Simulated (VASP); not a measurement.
# MoS2 in VASP: notebook

MoS2 is run at these levels: PBEsol; tasks: single point, relaxation of cell and atoms.

All numbers are computed with VASP 6.6.1; they aren't measurements. Logs are shortened: lines on timing, memory, paths and dates and some standing lists are left out, and cuts for length are marked.

## Step 1: The cell of the first run

The cell holds a slab with vacuum, 3 atoms: a = 3.142 Å, b = 3.142 Å, c = 17.337 Å, α = 90.00°, β = 90.00°, γ = 120.00°.

## Step 2: Single point, PBEsol

File INCAR:

```
SYSTEM = MoS2
PREC = Accurate
ENCUT = 520
EDIFF = 1E-6
ISMEAR = 0
SIGMA = 0.02
LREAL = .False.
LASPH = .True.
NELM = 100
ALGO = Normal
ISIF = 2
LWAVE = .False.
LCHARG = .True.
GGA = PS
LELF = .True.
LVHAR = .True.
NBANDS = 20
```

File KPOINTS:

```
Automatic mesh
0
Gamma
  12 12 2
  0 0 0
```

File POSCAR:

```
MoS2
1.0
    3.1415002746      0.0000000000      0.0000000000
   -1.5707501373      2.7206190438      0.0000000000
    0.0000000000      0.0000000000     17.3373047926
Mo S
1 2
Direct
    0.0000000000      0.0000000000      0.0000000000
    0.3333333333      0.6666666667      0.0898690552
    0.3333333333      0.6666666667      0.9101309448
```

Potentials or basis: VASP PAW PBE potentials, release 64 (Mo_sv, S).

Launch:

```bash
$ cat potpaw_PBE.64/Mo_sv/POTCAR potpaw_PBE.64/S/POTCAR > POTCAR
$ mpirun -np 1 vasp_std > vasp.out
```

OUTCAR:

```text
SYSTEM = MoS2
   PREC = Accurate
   ENCUT = 520
   EDIFF = 1E-6
   ISMEAR = 0
   LREAL = .False.
   LASPH = .True.
   NELM = 100
   ISIF = 2
   GGA = PS

 ion  position               nearest neighbor table
   1  0.000  0.000  0.000-   2 2.39   3 2.39   2 2.39   3 2.39   2 2.39   3 2.39
   2  0.333  0.667  0.090-   1 2.39   1 2.39   1 2.39
   3  0.333  0.667  0.910-   1 2.39   1 2.39   1 2.39

  LATTYP: Found a hexagonal cell.
 ALAT       =     3.1415002746
 C/A-ratio  =     5.5187977963

  Lattice vectors:

 A1 = (   3.1415002746,   0.0000000000,   0.0000000000)
 A2 = (  -1.5707501373,   2.7206190438,   0.0000000000)
 A3 = (   0.0000000000,   0.0000000000,  17.3373047926)

Analysis of symmetry for initial positions (statically):
=====================================================================
 Subroutine PRICEL returns:
 Original cell was already a primitive cell.

 Routine SETGRP: Setting up the symmetry group for a
 hexagonal supercell.

 Subroutine GETGRP returns: Found 12 space group operations
 (whereof 12 operations were pure point group operations)
 out of a pool of 24 trial point group operations.

The static configuration has the point symmetry D_3h.

Analysis of symmetry for dynamics (positions and initial velocities):
=====================================================================
 Subroutine PRICEL returns:
 Original cell was already a primitive cell.

 Routine SETGRP: Setting up the symmetry group for a
 hexagonal supercell.

 Subroutine GETGRP returns: Found 12 space group operations
 (whereof 12 operations were pure point group operations)
 out of a pool of 24 trial point group operations.

The dynamic configuration has the point symmetry D_3h.

 Subroutine INISYM returns: Found 12 space group operations
 (whereof 12 operations are pure point group operations),
 and found     1 'primitive' translations

----------------------------------------------------------------------------------------

                                     Primitive cell

  volume of cell :     148.1789

  direct lattice vectors                    reciprocal lattice vectors
     3.141500275  0.000000000  0.000000000     0.318319246  0.183781703  0.000000000
    -1.570750137  2.720619044  0.000000000     0.000000000  0.367563405  0.000000000
     0.000000000  0.000000000 17.337304793     0.000000000  0.000000000  0.057679092

  length of vectors
     3.141500275  3.141500275 17.337304793     0.367563405  0.367563405  0.057679092

  position of ions in fractional coordinates (direct lattice)
     0.000000000  0.000000000  0.000000000
     0.333333333  0.666666667  0.089869055
     0.333333333  0.666666667  0.910130945

  ion indices of the primitive-cell ions
   primitive index   ion index
                 1           1
                 2           2
                 3           3

----------------------------------------------------------------------------------------

 KPOINTS: Automatic mesh

Automatic generation of k-mesh.
 Grid dimensions read from file:
 generate k-points for:   12   12    2

 Generating k-lattice:

  Cartesian coordinates                     Fractional coordinates (reciprocal lattice)
     0.026526604  0.015315142  0.000000000     0.083333333  0.000000000  0.000000000
     0.000000000  0.030630284  0.000000000     0.000000000  0.083333333  0.000000000
     0.000000000  0.000000000  0.028839546     0.000000000  0.000000000  0.500000000

  Length of vectors
     0.030630284  0.030630284  0.028839546

  Shift w.r.t. Gamma in fractional coordinates (k-lattice)
     0.000000000  0.000000000  0.000000000

 Subroutine IBZKPT returns following result:
 ===========================================

 Found     38 irreducible k-points:

 Following reciprocal coordinates:
            Coordinates               Weight
  0.000000  0.000000  0.000000      1.000000
  0.083333  0.000000  0.000000      6.000000
  0.166667  0.000000  0.000000      6.000000
  0.250000  0.000000  0.000000      6.000000
  0.333333  0.000000  0.000000      6.000000
  0.416667 -0.000000  0.000000      6.000000
[... 16 lines left out ...]
  0.250000  0.000000  0.500000      6.000000
  0.333333  0.000000  0.500000      6.000000
 [... further k-points ...]
   k-points           NKPTS =     38   k-points in BZ     NKDIM =     38   number of bands    NBANDS=     20
   number of dos      NEDOS =    301   number of ions     NIONS =      3
   total plane-waves  NPLWV =  80640
   dimension x,y,z NGX =    24 NGY =   24 NGZ =  140
   dimension x,y,z NGXF=    48 NGYF=   48 NGZF=  280
   ions per type =               1   2
   NGX,Y,Z   is equivalent  to a cutoff of  12.70, 12.70, 13.42 a.u.
   NGXF,Y,Z  is equivalent  to a cutoff of  25.40, 25.40, 26.85 a.u.
 SYSTEM =  MoS2
   PREC   = accura    normal or accurate (medium, high low for compatibility)
   ISTART =      0    job   : 0-new  1-cont  2-samecut
   ICHARG =      2    charge: 1-file 2-atom 10-const
   ISPIN  =      1    spin polarized calculation?
   LNONCOLLINEAR =      F non collinear calculations
   LSORBIT =      F    spin-orbit coupling
   LASPH  =      T    aspherical Exc in radial PAW
   ENCUT  =  520.0 eV  38.22 Ry    6.18 a.u.   5.84  5.84 32.24*2*pi/ulx,y,z
   NELM   =    100;   NELMIN=  2; NELMDL= -5     # of ELM steps
   EDIFF  = 0.1E-05   stopping-criterion for ELM
   LREAL  =      F    real-space projection
[... 7 lines left out ...]
   TEBEG  =    0.0;   TEEND  =   0.0 temperature during run
   PSTRESS=    0.0 pullay stress
   NELECT =      26.0000    total number of electrons
   NUPDOWN=      -1.0000    fix difference up-down
   EMIN   =  10.00;   EMAX   =-10.00  energy-range for DOS
   EFERMI =   0.00;   METHOD = LEGACY
   ISMEAR =     0;   SIGMA  =   0.02  broadening in eV -4-tet -1-fermi 0-gaus
   EFERMI_NEDOS =   21; number of points for ismear=-14 and -15
   IALGO  =     38    algorithm
   IMIX   =      4    mixing-type and parameters
     AMIX     =   0.40;   BMIX     =  1.00
     AMIX_MAG =   1.60;   BMIX_MAG =  1.00
  volume/ion in A,a.u.               =      49.39       333.32
  Fermi-wavevector in a.u.,A,eV,Ry     =   0.916510  1.731952 11.428762  0.839990
  Thomas-Fermi vector in A             =   2.041373
   LORBIT       =      0    0 simple, 1 ext, 2 COOP (PROOUT), +10 PAW based schemes
   GGA     = PS    functional components
   LHFCALC =     F    Hartree Fock is set to
   AEXX    =    0.0000 exact exchange contribution
   IVDW    =     0    specifies the selected vdW correction
   LEPSILON=     F    determine dielectric tensor
   LRPA    =     F    only Hartree local field effects (RPA)
 non-spin polarized calculation
 Gauss-broadening in eV      SIGMA  =   0.02
  energy-cutoff  :      520.00
  volume of cell :      148.18
 maximum number of plane-waves:      4018
 NGX is ok and might be reduce to    24

 number of electron      26.0000000 magnetization

 Free energy of the ion-electron system (eV)
  ---------------------------------------------------
  ext. energy  EPLUGINS =         0.00000000
  ---------------------------------------------------
  free energy    TOTEN  =       -23.42511692 eV

  energy without entropy =      -23.42511692  energy(sigma->0) =      -23.42511692

 E-fermi :  -1.2602     XC(G=0):  -4.4662

 val. band max:       -1.3587134769   @ k =   0.3333   0.3333   0.5000
 cond. band min:       0.4491308343   @ k =   0.3333   0.3333   0.0000
 fundamental gap:      1.8078443112
 Fermi energy:        -1.2601752118

 k-point     1 :       0.0000    0.0000    0.0000
  band No.  band energies     occupation
      1     -62.0572      2.00000
      2     -36.2687      2.00000
      3     -36.0058      2.00000
      4     -36.0058      2.00000
      5     -15.5767      2.00000
      6     -14.2154      2.00000
[... 12 lines left out ...]
     19       4.4127      0.00000
     20       4.9705      0.00000

 k-point     2 :       0.0833    0.0000    0.0000
  band No.  band energies     occupation
      1     -62.0542      2.00000
      2     -36.2629      2.00000
      3     -36.0356      2.00000
      4     -36.0125      2.00000
      5     -15.4670      2.00000
      6     -14.1706      2.00000
[... 12 lines left out ...]
     19       4.5513      0.00000
     20       5.3684      0.00000

 k-point     3 :       0.1667    0.0000    0.0000
  band No.  band energies     occupation
      1     -62.0459      2.00000
      2     -36.2468      2.00000
      3     -36.1163      2.00000
      4     -36.0308      2.00000
      5     -15.1545      2.00000
      6     -14.0432      2.00000
[... 12 lines left out ...]
     19       4.9533      0.00000
     20       5.9118      0.00000

 k-point     4 :       0.2500    0.0000    0.0000
  band No.  band energies     occupation
      1     -62.0346      2.00000
      2     -36.2250      2.00000
      3     -36.2247      2.00000
      4     -36.0558      2.00000
      5     -14.6906      2.00000
      6     -13.8555      2.00000
[... 12 lines left out ...]
     19       5.5697      0.00000
     20       6.4693      0.00000

 k-point     5 :       0.3333    0.0000    0.0000
  band No.  band energies     occupation
      1     -62.0232      2.00000
      2     -36.3319      2.00000
      3     -36.2026      2.00000
      4     -36.0806      2.00000
      5     -14.1667      2.00000
      6     -13.6485      2.00000
[... 12 lines left out ...]
     19       6.2008      0.00000
     20       6.6154      0.00000
[... 353 lines left out ...]
      6     -14.1706      2.00000
[... 12 lines left out ...]
     19       4.4355      0.00000
     20       5.5513      0.00000

 k-point    22 :       0.1667    0.0000    0.5000
  band No.  band energies     occupation
      1     -62.0459      2.00000
      2     -36.2468      2.00000
      3     -36.1163      2.00000
      4     -36.0308      2.00000
      5     -15.1545      2.00000
      6     -14.0432      2.00000
[... 12 lines left out ...]
     19       4.8595      0.00000
     20       6.0602      0.00000

 k-point    23 :       0.2500    0.0000    0.5000
  band No.  band energies     occupation
      1     -62.0346      2.00000
      2     -36.2250      2.00000
      3     -36.2247      2.00000
      4     -36.0558      2.00000
      5     -14.6906      2.00000
      6     -13.8555      2.00000
[... 12 lines left out ...]
     19       5.4293      0.00000
     20       6.6413      0.00000

 k-point    24 :       0.3333    0.0000    0.5000
  band No.  band energies     occupation
      1     -62.0232      2.00000
      2     -36.3319      2.00000
      3     -36.2026      2.00000
      4     -36.0806      2.00000
      5     -14.1667      2.00000
      6     -13.6484      2.00000
[... 12 lines left out ...]
     19       6.1378      0.00000
     20       6.6319      0.00000

 [... further k-points ...]

------------------------ aborting loop because EDIFF is reached ----------------------------------------

  FORCE on cell =-STRESS in cart. coord.  units (eV):
  Direction    XX          YY          ZZ          XY          YZ          ZX
  --------------------------------------------------------------------------------------
  -------------------------------------------------------------------------------------
  Total       -0.0311928     -0.0311928     -0.0210955      0.0000000      0.0000000     -0.0000000
  in kB       -0.3372710     -0.3372710     -0.2280945      0.0000000      0.0000000     -0.0000000
  external PRESSURE =      -0.3008788 kB  Pullay stress =       0.0000000 kB

 VOLUME and BASIS-vectors are now :
 -----------------------------------------------------------------------------
  energy-cutoff  :      520.00
  volume of cell :      148.18
      direct lattice vectors                 reciprocal lattice vectors
     3.141500275  0.000000000  0.000000000     0.318319246  0.183781703  0.000000000
    -1.570750137  2.720619044  0.000000000     0.000000000  0.367563405  0.000000000
     0.000000000  0.000000000 17.337304793     0.000000000  0.000000000  0.057679092

 POSITION                                       TOTAL-FORCE (eV/Angst)
 -----------------------------------------------------------------------------------
      0.00000      0.00000      0.00000        -0.000000      0.000000      0.000000
     -0.00000      1.81375      1.55809         0.000000     -0.000000      0.000988
     -0.00000      1.81375     15.77922         0.000000     -0.000000     -0.000988
 -----------------------------------------------------------------------------------
    total drift:                                0.000000     -0.000000     -0.000000

  FREE ENERGIE OF THE ION-ELECTRON SYSTEM (eV)
  ---------------------------------------------------
  free  energy   TOTEN  =       -23.4251169250 eV

  energy  without entropy=      -23.4251169250  energy(sigma->0) =      -23.42511692
```

Run time: 2 min. Hardware: 1 thread of Intel Xeon Platinum 8259CL at 2.50GHz (Skylake/Cascade Lake), shared host; peak memory 0.31 GiB.

Results:

```yaml
Free_energy: -23.4251 eV
Band_gap_on_the_k_mesh: 1.81 eV
```

Caveat: there is no dipole correction, which matters where the two faces differ; the PAW data sets were made with another functional, which shifts forces and pressure a little.

## Step 3: Relaxation of cell and atoms, PBEsol

This run uses another cell than the first one.

File INCAR:

```
PREC     = Accurate       # precision mode
ENCUT    = 600            # plane-wave cutoff, eV
EDIFF    = 1E-6           # SCF threshold, eV
ISMEAR   = 0              # smearing method
SIGMA    = 0.02           # smearing width, eV
LREAL    = F              # projectors in reciprocal space
LASPH    = T              # aspherical terms in the spheres
NELM     = 60             # most SCF steps
ALGO     = Normal         # electronic algorithm
ISIF     = 3              # what is computed and relaxed
LWAVE    = F              # write WAVECAR
LCHARG   = F              # write CHGCAR
GGA      = PS             # functional
IBRION   = 2              # ionic algorithm
NSW      = 100            # ionic steps
EDIFFG   = -0.005         # ionic threshold
```

File KPOINTS:

```
Automatic mesh
0
Gamma
  12 12 2
```

File POSCAR:

```
MoS2
1.0
    3.1841260822      0.0000000000      0.0000000000
   -1.5920630411      2.7575340760      0.0000000000
    0.0000000000      0.0000000000     17.3345999500
Mo S
1 2
Direct
    0.0000000000      0.0000000000      0.0000000000
    0.3333333300      0.6666666700      0.0894929800
    0.3333333300      0.6666666700      0.9105070200
```

Potentials or basis: VASP PAW PBE potentials, release 64 (Mo_sv, S).

Launch:

```bash
$ cat potpaw_PBE.64/Mo_sv/POTCAR potpaw_PBE.64/S/POTCAR > POTCAR
$ mpirun -np 1 vasp_std > vasp.out
```

It took 19 min on 1 thread of Intel Xeon Platinum 8259CL at 2.50GHz (Skylake/Cascade Lake), shared host; peak memory 0.41 GiB.

Results (log left out):

```yaml
Free_energy: -23.4266 eV
Relaxed_cell: a = 3.141 Å, b = 3.141 Å, c = 17.376 Å, α = 90.00°, β = 90.00°, γ = 120.00°
Space_group_after_relaxing_to_0.1_Å: P-6m2 (No. 187)
Energy_gained_by_relaxing: 6.2 meV/atom
Ionic_steps: 21
Largest_force_after_relaxing: 0.005 eV/Å
Band_gap_on_the_k_mesh: 1.81 eV
```

Forces in eV/Å, atoms in the order of the input:
```
Mo   0.000  0.000  0.000
S    0.000  0.000  0.005
S    0.000  0.000 -0.005
```

The path:
```csv
step,energy change (eV),largest force (eV/Å),pressure (GPa),volume (Å³)
1,0.0000,0.1463,-1.16,152.20
2,0.0156,0.7423,2.10,144.25
3,-0.0149,0.2032,0.09,148.86
4,-0.0182,0.0630,-0.05,148.35
5,-0.0186,0.0013,-0.01,148.48
6,-0.0186,0.0055,-0.01,148.48
7,-0.0176,0.1033,0.04,148.67
8,-0.0185,0.0091,0.00,148.49
9,-0.0186,0.0084,-0.01,148.49
10,-0.0186,0.0063,-0.01,148.48
11,-0.0186,0.0064,-0.01,148.48
12,-0.0186,0.0063,-0.01,148.48
13,-0.0186,0.0064,-0.01,148.47
14,-0.0186,0.0063,-0.01,148.47
15,-0.0186,0.0064,-0.02,148.45
16,-0.0186,0.0061,0.00,148.42
17,-0.0186,0.0054,0.02,148.37
18,-0.0186,0.0060,0.01,148.41
19,-0.0186,0.0062,0.01,148.42
20,-0.0186,0.0064,0.01,148.42
21,-0.0186,0.0047,0.00,148.43
```

Final structure:
```
CELL_PARAMETERS angstrom
3.14063 0.00000 0.00000
-1.57031 2.71986 0.00000
0.00000 0.00000 17.37609
ATOMIC_POSITIONS crystal
Mo 0.00000 0.00000 0.00000
S 0.33333 0.66667 0.08967
S 0.33333 0.66667 0.91033
```

Levels at points of the mesh, in eV from the valence-band top:
| k point | band 11 | band 12 | band 13 | band 14 | band 15 | band 16 |
| --- | --- | --- | --- | --- | --- | --- |
| (0.00, 0.00, 0.00) | -1.46 | -1.46 | -0.08 | 2.90 | 2.90 | 3.17 |
| (0.50, 0.00, 0.00) | -1.93 | -0.88 | -0.66 | 2.41 | 2.92 | 3.97 |
| (0.00, 0.00, 0.50) | -1.46 | -1.46 | -0.08 | 2.90 | 2.90 | 3.17 |
| (0.50, 0.00, 0.50) | -1.93 | -0.88 | -0.66 | 2.41 | 2.92 | 3.97 |

Caveat: there is no dipole correction, which matters where the two faces differ; the relaxation moved the vacuum too, so the length across it says nothing of the material; the PAW data sets were made with another functional, which shifts forces and pressure a little.
